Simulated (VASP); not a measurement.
# Si (Fd-3m) in VASP: further runs, part 2 of 2

VASP 6.6.1. The steps go on from the part before.

**3. Relaxation of cell and atoms, r2SCAN**

This run uses another cell than the first one, of 19.59 Å³/atom.

POSCAR

```
Si
1.0
    0.0000000000      2.6956371834      2.6956371834
    2.6956371834      0.0000000000      2.6956371834
    2.6956371834      2.6956371834      0.0000000000
Si
2
Direct
    0.5000000000      0.5000000000      0.5000000000
    0.7500000000      0.7500000000      0.7500000000
```

INCAR.step1

```
SYSTEM = Si
  PREC = Accurate
  ENCUT = 600
  ISMEAR = 0
  SIGMA = 0.02
  LREAL = .False.
  LASPH = .True.
  NELM = 60
  GGA = PE
  ALGO = Normal
  EDIFF = 1E-4
  LWAVE = .True.
  LCHARG = .False.
```

INCAR.step2

```
SYSTEM = Si
  PREC = Accurate
  ENCUT = 600
  EDIFF = 1E-6
  ISMEAR = 0
  SIGMA = 0.02
  LREAL = .False.
  LASPH = .True.
  NELM = 60
  ALGO = Normal
  ISIF = 3
  LWAVE = .False.
  LCHARG = .False.
  METAGGA = R2SCAN
  LMIXTAU = .True.
  IBRION = 2
  NSW = 80
  EDIFFG = -0.01
  ISTART = 1
```

KPOINTS

```
regular mesh
0
Gamma
  10 10 10
  0 0 0
```

Potentials or basis: VASP PAW PBE potentials, release 64 (Si).

The run is started by

```
cat potpaw_PBE.64/Si/POTCAR > POTCAR
cp INCAR.step1 INCAR
mpirun -np 1 vasp_std > vasp.out
cp INCAR.step2 INCAR
mpirun -np 1 vasp_std > vasp.out
```

OUTCAR:

```text
SYSTEM = Si
   PREC = Accurate
   ENCUT = 600
   EDIFF = 1E-6
   ISMEAR = 0
   LREAL = .False.
   LASPH = .True.
   NELM = 60
   ISIF = 3
   METAGGA = R2SCAN
   IBRION = 2
   NSW = 80
   EDIFFG = -0.01
   ISTART = 1

 ion  position               nearest neighbor table
   1  0.500  0.500  0.500-   2 2.33   2 2.33   2 2.33   2 2.33
   2  0.750  0.750  0.750-   1 2.33   1 2.33   1 2.33   1 2.33

  LATTYP: Found a face centered cubic cell.
 ALAT       =     5.3912743668

  Lattice vectors:

 A1 = (   0.0000000000,   2.6956371834,   2.6956371834)
 A2 = (   2.6956371834,   0.0000000000,   2.6956371834)
 A3 = (   2.6956371834,   2.6956371834,   0.0000000000)

Analysis of symmetry for initial positions (statically):
=====================================================================
 Subroutine PRICEL returns:
 Original cell was already a primitive cell.

 Routine SETGRP: Setting up the symmetry group for a
 face centered cubic supercell.

 Subroutine GETGRP returns: Found 48 space group operations
 (whereof 24 operations were pure point group operations)
 out of a pool of 48 trial point group operations.

The static configuration has the point symmetry T_d .
 The point group associated with its full space group is O_h .

Analysis of symmetry for dynamics (positions and initial velocities):
=====================================================================
 Subroutine PRICEL returns:
 Original cell was already a primitive cell.

 Routine SETGRP: Setting up the symmetry group for a
 face centered cubic supercell.

 Subroutine GETGRP returns: Found 48 space group operations
 (whereof 24 operations were pure point group operations)
 out of a pool of 48 trial point group operations.

The dynamic configuration has the point symmetry T_d .
[... 129 lines left out ...]
   LEPSILON=     F    determine dielectric tensor
   LRPA    =     F    only Hartree local field effects (RPA)
 conjugate gradient relaxation of ions
 non-spin polarized calculation
 Gauss-broadening in eV      SIGMA  =   0.02
  energy-cutoff  :      600.00
  volume of cell :       39.18
 maximum number of plane-waves:      1326
   NGX = 15   NGY = 15   NGZ = 15

--------------------------------------- Ionic step        1  -------------------------------------------

 number of electron       8.0000000 magnetization

 Free energy of the ion-electron system (eV)
  ---------------------------------------------------
  ext. energy  EPLUGINS =         0.00000000
  ---------------------------------------------------
  free energy    TOTEN  =       -17.54058376 eV

  energy without entropy =      -17.54058376  energy(sigma->0) =      -17.54058376

------------------------ aborting loop because EDIFF is reached ----------------------------------------

  FORCE on cell =-STRESS in cart. coord.  units (eV):
  Direction    XX          YY          ZZ          XY          YZ          ZX
  --------------------------------------------------------------------------------------
  -------------------------------------------------------------------------------------
  Total        0.6781896      0.6781896      0.6781896     -0.0000000      0.0000000      0.0000000
  in kB       27.7362286     27.7362286     27.7362286     -0.0000000      0.0000000      0.0000000
  external PRESSURE =      27.7362286 kB  Pullay stress =       0.0000000 kB
[... 59 lines left out ...]
--------------------------------------- Ionic step        3  -------------------------------------------

 number of electron       8.0000001 magnetization

 Free energy of the ion-electron system (eV)
  ---------------------------------------------------
  ext. energy  EPLUGINS =         0.00000000
  ---------------------------------------------------
  free energy    TOTEN  =       -17.54958424 eV

  energy without entropy =      -17.54958424  energy(sigma->0) =      -17.54958424

 E-fermi :   5.8034     XC(G=0):  -9.8351

 val. band max:        5.6867646119   @ k =   0.0000   0.0000   0.0000
 cond. band min:       6.4756864531   @ k =   0.4000   0.4000   0.0000
 fundamental gap:      0.7889218412
 Fermi energy:         5.8033711978

 k-point     1 :       0.0000    0.0000    0.0000
  band No.  band energies     occupation
      1      -6.8038      2.00000
      2       5.6868      2.00000
      3       5.6868      2.00000
      4       5.6868      2.00000
      5       8.4428      0.00000
      6       8.4428      0.00000
      7       8.4428      0.00000
      8       9.6138      0.00000
[... 243 lines left out ...]
 k-point    24 :       0.4000    0.3000    0.0000
  band No.  band energies     occupation
      1      -4.5364      2.00000
      2       0.0651      2.00000
      3       2.7075      2.00000
      4       3.1284      2.00000
      5       6.9522      0.00000
      6       8.2079      0.00000
      7      13.1342      0.00000
      8      13.2215      0.00000

 [... further k-points ...]

------------------------ aborting loop because EDIFF is reached ----------------------------------------

  FORCE on cell =-STRESS in cart. coord.  units (eV):
  Direction    XX          YY          ZZ          XY          YZ          ZX
  --------------------------------------------------------------------------------------
  -------------------------------------------------------------------------------------
  Total        0.0005469      0.0005469      0.0005469      0.0000000      0.0000000      0.0000000
  in kB        0.0217743      0.0217743      0.0217743      0.0000000      0.0000000      0.0000000
  external PRESSURE =       0.0217743 kB  Pullay stress =       0.0000000 kB
[... 17 lines left out ...]
  FREE ENERGIE OF THE ION-ELECTRON SYSTEM (eV)
  ---------------------------------------------------
  free  energy   TOTEN  =       -17.5495842427 eV

  energy  without entropy=      -17.5495842427  energy(sigma->0) =      -17.54958424

 reached required accuracy - stopping structural energy minimisation
```

OUTCAR.step1:

```text
SYSTEM = Si
   PREC = Accurate
   ENCUT = 600
   ISMEAR = 0
   LREAL = .False.
   LASPH = .True.
[... 487 lines left out ...]
      2.69564      2.69564      2.69564        -0.000000     -0.000000     -0.000000
      4.04346      4.04346      4.04346         0.000000      0.000000      0.000000
 -----------------------------------------------------------------------------------
    total drift:                                0.000000     -0.000000     -0.000000

  FREE ENERGIE OF THE ION-ELECTRON SYSTEM (eV)
  ---------------------------------------------------
  free  energy   TOTEN  =       -10.8278375145 eV

  energy  without entropy=      -10.8278375145  energy(sigma->0) =      -10.82783751
```

OSZICAR.step1:

```text
N       E                     dE             d eps       ncg     rms          rms(c)
DAV:   1     0.114389880498E+02    0.11439E+02   -0.37655E+03   752   0.917E+02
DAV:   2    -0.107368031256E+02   -0.22176E+02   -0.21061E+02  1176   0.916E+01
DAV:   3    -0.110197702378E+02   -0.28297E+00   -0.28297E+00   888   0.134E+01
DAV:   4    -0.110211889696E+02   -0.14187E-02   -0.14187E-02  1232   0.111E+00
DAV:   5    -0.110211909468E+02   -0.19771E-05   -0.19771E-05   944   0.299E-02    0.502E+00
DAV:   6    -0.108867891013E+02    0.13440E+00   -0.90475E-02   912   0.158E+00    0.308E+00
DAV:   7    -0.108265798381E+02    0.60209E-01   -0.16746E-01   920   0.228E+00    0.212E-01
DAV:   8    -0.108276296200E+02   -0.10498E-02   -0.43255E-03   896   0.503E-01    0.756E-02
DAV:   9    -0.108278105924E+02   -0.18097E-03   -0.17252E-04  1096   0.106E-01    0.572E-02
DAV:  10    -0.108278375145E+02   -0.26922E-04   -0.31542E-05   528   0.429E-02
   1 F= -.10827838E+02 E0= -.10827838E+02  d E =-.220867E-12
```

Wall time 76 s (1 thread of Intel Xeon 6975P-C (Granite Rapids), shared host); peak memory 0.17 GiB.

Results:

* Free energy: -17.5496 eV
* Relaxed volume: 20.12 Å³/atom
* Relaxed cell: a = 3.847 Å, b = 3.847 Å, c = 3.847 Å, α = 60.00°, β = 60.00°, γ = 60.00°
* Space group after relaxing (to 0.1 Å): Fd-3m (No. 227)
* Energy gained by relaxing: 4.5 meV/atom
* Ionic steps: 3
* Pressure after relaxing: 0.0 GPa
* Band gap on the k mesh: 0.79 eV (least direct gap 2.76 eV)

The path:
| step | energy change (eV) | largest force (eV/Å) | pressure (GPa) | volume (Å³) |
| --- | --- | --- | --- | --- |
| 1 | 0.0000 | 0.0000 | 2.77 | 39.18 |
| 2 | -0.0033 | 0.0000 | -2.03 | 41.13 |
| 3 | -0.0090 | 0.0000 | 0.00 | 40.24 |

Final structure:
```cif
data_structure
_symmetry_space_group_name_H-M 'P 1'
_symmetry_Int_Tables_number 1
_cell_length_a 3.8465
_cell_length_b 3.8465
_cell_length_c 3.8465
_cell_angle_alpha 60.000
_cell_angle_beta 60.000
_cell_angle_gamma 60.000
_cell_volume 40.24
loop_
_atom_site_label
_atom_site_type_symbol
_atom_site_fract_x
_atom_site_fract_y
_atom_site_fract_z
_atom_site_occupancy
Si1 Si 0.50000 0.50000 0.50000 1
Si2 Si 0.75000 0.75000 0.75000 1
```

Caveat: semilocal functionals underestimate gaps, and a narrow one can read as zero; the PAW data sets were made with another functional, which shifts forces and pressure a little. A k mesh can miss the band edges.
